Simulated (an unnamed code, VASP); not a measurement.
ZnS: VASP beside the unnamed code

The input POSCAR:

```
ZnS
1.0
    0.0000000000      2.7046500000      2.7046500000
    2.7046500000      0.0000000000      2.7046500000
    2.7046500000      2.7046500000      0.0000000000
Zn S
1 1
Direct
    0.0000000000      0.0000000000     -0.0588242567
    0.7500000000      0.7500000000      0.7500000000
```

The input INCAR.step1:

```
SYSTEM = ZnS
PREC = Accurate ; ENCUT = 520
ISMEAR = 0 ; SIGMA = 0.05
LREAL = .False. ; LASPH = .True.
NELM = 80 ; NBANDS = 16
GGA = PE ; ALGO = Normal
EDIFF = 1E-4 ; LWAVE = .True.
LCHARG = .False.
```

File INCAR.step2:

```
SYSTEM = ZnS
PREC = Accurate ; ENCUT = 520
EDIFF = 1E-6 ; ISMEAR = 0
SIGMA = 0.05 ; LREAL = .False.
LASPH = .True. ; NELM = 80
ALGO = Normal ; ISIF = 2
LWAVE = .False. ; LCHARG = .True.
METAGGA = R2SCAN ; LMIXTAU = .True.
LELF = .True. ; LVHAR = .True.
NBANDS = 16 ; ISTART = 1
```

Contents of KPOINTS:

```
regular mesh
0
Gamma
  8 8 8
  0 0 0
```

Input for the unnamed code:

```yaml
crystal:
  lattice:
    - [0.0, 2.70465, 2.70465]
    - [2.70465, 0.0, 2.70465]
    - [2.70465, 2.70465, 0.0]
  atoms:
    - { symbol: Zn, position: [0.0, 0.0, -0.0588242567] }
    - { symbol: S, position: [0.75, 0.75, 0.75] }
basis:
  ecutwfc: 500
kpoints:
  mp_grid: { grid: [8, 8, 8] }
hamiltonian:
  xc: r2scan
scf:
  occupations: { method: gaussian, width: 0.05 }
output:
  forces: true
  stress: true
  eigenvalues: true
```

Alike in both runs: task single point; functional r2SCAN; k mesh 8 × 8 × 8; occupations gaussian, width 0.05 eV; no spin polarisation.

|  | VASP | unnamed code |
| --- | --- | --- |
| version | VASP 6.6.1 | unnamed code |
| potentials or method | VASP PAW PBE potentials, release 64 (Zn, S) | scalar-relativistic, plane waves, PAW |
| plane-wave cutoff (eV) | 520 | 500 |
| valence electrons in the cell | 18 | 18 |

The unnamed code gave:

```
gap on the k mesh at the Fermi level (eV)                     : 2.57
least direct gap on the mesh (eV)                             : 2.57
pressure (GPa)                                                : 0.9
traceless stress, the component that is largest in VASP (GPa) : 3.80
rms of the force components (eV/Å)                            : 0.873
```

**Question.** What did VASP give for the same quantities?

**Answer.** gap on the k mesh at the Fermi level (eV): 2.58; least direct gap on the mesh (eV): 2.58; pressure (GPa): 1.0; traceless stress, the component that is largest in VASP (GPa): 3.83; rms of the force components (eV/Å): 0.880.

VASP's potentials were made for PBE, not for r2SCAN. Atom by atom the forces differ by 0.010 eV/Å (rms over components).

How long it took:

- unnamed code: 20 s of wall time on 1 thread of an Arm Neoverse V1, started by `dft run input.yaml --threads 1 --pin off --max-ram 2560MiB --backend cpu --events-out ev --progress --plain --runs-dir out`.

Each time is that of a single run on a shared host, so it is rough. A run may also have computed things that aren't shown. The unnamed code was a development build.
